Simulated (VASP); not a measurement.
ErO:

```
Er O
1.0
     3.04682    0.00000    0.00000
    -1.52341    2.63862    0.00000
     0.00000    0.00000    3.53182
Er O
1 1
Direct
  0.00000 0.00000 0.00000
  0.33333 0.66667 0.50000
```

The cell was generated, and may not be a known phase.

```yaml
Program: VASP 6.6.1
Task: relaxation of cell and atoms
Functional: PBE
Potentials_or_basis: VASP PAW PBE potentials, release 64 (Er_3, O), 4f in core
Cutoff: 600 eV
k_mesh: 24 × 24 × 16
Occupations: gaussian, width 0.1 eV
Spin: no spin polarisation
```

At the start: pressure -2.6 GPa; volume 14.20 Å³/atom.

Q: How do energy, volume and symmetry change on relaxing?

A: Over 6 steps the energy falls by 265.8 meV/atom and the volume is 13.94 Å³/atom (-1.8 %); space group P-6m2 (No. 187, to 0.1 Å) before and after.

The path:
```
step  energy change (eV)  largest force (eV/Å)  pressure (GPa)  volume (Å³)
   1              0.0000                0.0000           -2.61        28.39
   2             -0.4911                0.0000            5.47        26.97
   3             -0.5269                0.0000            2.75        27.34
   4             -0.5300                0.0000           -1.62        28.23
   5             -0.5317                0.0000           -0.02        27.89
   6             -0.5317                0.0000            0.04        27.88
```

Final structure:
```yaml
crystal:
  lattice:
    - [3.22326, 0.00000, 0.00000]
    - [-1.61163, 2.79143, 0.00000]
    - [0.00000, 0.00000, 3.09838]
  atoms:
    - { symbol: Er, position: [0.00000, 0.00000, 0.00000] }
    - { symbol: O, position: [0.33333, 0.66667, 0.50000] }
```

Caveat: an odd number of electrons without spin polarisation forces a metal; a magnetic or distorted state may lie lower; the run has no spin polarisation.

The PBE cell relaxation behind this (2 atoms in its input) took 8.6 min (wall time) on one MPI rank of Intel Xeon Platinum 8259CL (Skylake/Cascade Lake). The command was `mpirun -np 1 vasp_std > vasp.out`. The host was shared, so the time is rough.
